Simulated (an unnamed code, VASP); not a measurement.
## Two plane-wave programs on NaCuH2

The input INCAR:

```
SYSTEM = NaCuH2
ALGO = Normal
EDIFF = 1E-7
EDIFFG = -0.04
ENCUT = 600
GGA = PE
IBRION = 2
ISIF = 3
ISMEAR = 0
LASPH = .TRUE.
LCHARG = .FALSE.
LREAL = .FALSE.
LWAVE = .FALSE.
NELM = 80
NSW = 90
PREC = Accurate
SIGMA = 0.1
```

KPOINTS

```
k-points
0
G
  6 6 4
  0 0 0
```

Contents of POSCAR:

```
NaCuH2
1.0
    3.2675033000      0.0000000000      0.0000000000
   -1.6337516500      2.8297408700      0.0000000000
    0.0000000000      0.0000000000      6.4043064700
Na Cu H
1 1 2
Direct
    0.0000000000      0.0000000000      0.5000000000
    0.0000000000      0.0000000000      0.0000000000
    0.3333333300      0.6666666700      0.2500000000
    0.3333333300      0.6666666700      0.7500000000
```

Input for the unnamed code:

```yaml
crystal:
  lattice:
    - [3.2675033, 0.0, 0.0]
    - [-1.63375165, 2.82974087, 0.0]
    - [0.0, 0.0, 6.40430647]
  atoms:
    - { symbol: Na, position: [0.0, 0.0, 0.5] }
    - { symbol: Cu, position: [0.0, 0.0, 0.0] }
    - { symbol: H, position: [0.33333333, 0.66666667, 0.25] }
    - { symbol: H, position: [0.33333333, 0.66666667, 0.75] }
basis:
  ecutwfc: 420
kpoints:
  mp_grid: { grid: [6, 6, 4] }
hamiltonian:
  xc: pbe
scf:
  occupations: { method: gaussian, width: 0.1 }
  lower_state_search: "off"
output:
  forces: true
  stress: true
  eigenvalues: true
relax:
  adjacent_minimum: "off"
  f_tol: 0.04
  max_steps: 70
  cell: { stress_tol: 0.4 }
```

Alike in both runs: task relaxation of cell and atoms; functional PBE; k mesh 6 × 6 × 4; occupations gaussian, width 0.1 eV; no spin polarisation.

|  | VASP | unnamed code |
| --- | --- | --- |
| version | VASP 6.6.1 | unnamed code |
| potentials or method | VASP PAW PBE potentials, release 64 (Na_pv, Cu, H), cutoff 600 eV | scalar-relativistic, plane waves, PAW |
| valence electrons in the cell | 20 | 30 |

|  | VASP | unnamed code | unnamed code less VASP |
| --- | --- | --- | --- |
| gap on the k mesh at the Fermi level, each at its own relaxed structure (eV) | none | none | - |
| relaxed volume (Å³/atom) | 10.01 | 9.95 | -0.056 |
| relaxed length of the cell vector where the two differ most in proportion (Å) | 5.623 | 5.610 | -0.0129 |

A gap of «none» marks a metal or a gap that the smearing closes. VASP's potentials hold 20 valence electrons a cell and the unnamed code's 30, so a difference there can come from the potentials and not from the codes.

The k mesh is coarse, so the values compare programs but aren't converged. Noted on VASP's run: the volume moved by over 15 %.

Run times:

|  | unnamed code | VASP |
| --- | --- | --- |
| wall time | 26 s | not given |
| run on | 1 thread | 1 core |
| processor | Arm Neoverse N1 | AMD EPYC 7R13 |
| launch command | `dft run input.yaml --threads 1 --pin off --max-ram 2048MiB --backend cpu --events-out ev --progress --plain --runs-dir out` | `mpirun -np 1 vasp_std > vasp.out` |

Each time is that of a single run on a shared host, so it is rough. The unnamed code's time covers its whole relaxation, of 5 steps. The unnamed code was a development build.
